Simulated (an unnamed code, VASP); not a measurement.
Two plane-wave programs on CaS

INCAR

```
PREC     = Accurate       # precision mode
ENCUT    = 500            # plane-wave cutoff, eV
EDIFF    = 1E-6           # SCF threshold, eV
ISMEAR   = -1             # smearing method
SIGMA    = 0.05           # smearing width, eV
LREAL    = False          # projectors in reciprocal space
LASPH    = True           # aspherical terms in the spheres
NELM     = 120            # most SCF steps
ALGO     = Normal         # electronic algorithm
ISIF     = 2              # what is computed and relaxed
LWAVE    = False          # write WAVECAR
LCHARG   = False          # write CHGCAR
NBANDS   = 15             # bands
GGA_COMPAT= False
```

File KPOINTS:

```
regular mesh
0
Gamma
  8 8 8
```

POSCAR

```
CaS
1.0
    0.0000000000      2.8804121851      2.8804121851
    2.8804121851      0.0000000000      2.8804121851
    2.8804121851      2.8804121851      0.0000000000
Ca S
1 1
Direct
    0.0000000000      0.0000000000      0.0000000000
    0.5000000000      0.5000000000      0.5000000000
```

input.yaml

```yaml
crystal:
  lattice:
    - [0.0, 2.8804121851, 2.8804121851]
    - [2.8804121851, 0.0, 2.8804121851]
    - [2.8804121851, 2.8804121851, 0.0]
  atoms:
    - { symbol: Ca, position: [0.0, 0.0, 0.0] }
    - { symbol: S, position: [0.5, 0.5, 0.5] }
hamiltonian:
  xc: lda
  pseudopotentials: { kind: paw }
kpoints:
  mp_grid: { grid: [8, 8, 8] }
scf:
  occupations: { method: fermi_dirac, width: 0.05 }
output:
  forces: true
  stress: true
  eigenvalues: true
  write_density: true
  write_potential: true
  elf: true
  volumetric_format: npy
```

Alike in both runs: task single point; functional LDA; k mesh 8 × 8 × 8; occupations fermi-dirac, width 0.05 eV; no spin polarisation.

|  | VASP | unnamed code |
| --- | --- | --- |
| version | VASP 6.6.1 | unnamed code |
| potentials or method | VASP PAW LDA potentials, release 64 (Ca_sv, S) | unnamed-code PAW |
| plane-wave cutoff (eV) | 500 | 420 |
| valence electrons in the cell | 16 | 16 |

The unnamed code gave:

```
gap on the k mesh at the Fermi level (eV) : 2.23
least direct gap on the mesh (eV)         : 3.02
pressure (GPa)                            : -5.7
```

Question: What did VASP give for the same quantities?

Answer: gap on the k mesh at the Fermi level (eV): 2.22; least direct gap on the mesh (eV): 3.01; pressure (GPa): -5.5.

LDA's correlation is that of Perdew and Zunger in VASP and of Perdew and Wang (1992) in the unnamed code.

How long it took:

- unnamed code: 1.5 s of wall time on 1 thread of an Intel Xeon at 2.3 GHz, started by `dft run input.yaml --threads 1 --pin off --max-ram 3584MiB --backend cpu --events-out ev --progress --plain --runs-dir out`.

Each time is that of a single run on a host shared with other jobs, which can slow it. A run may also have computed things that aren't shown. The unnamed code was a development build.
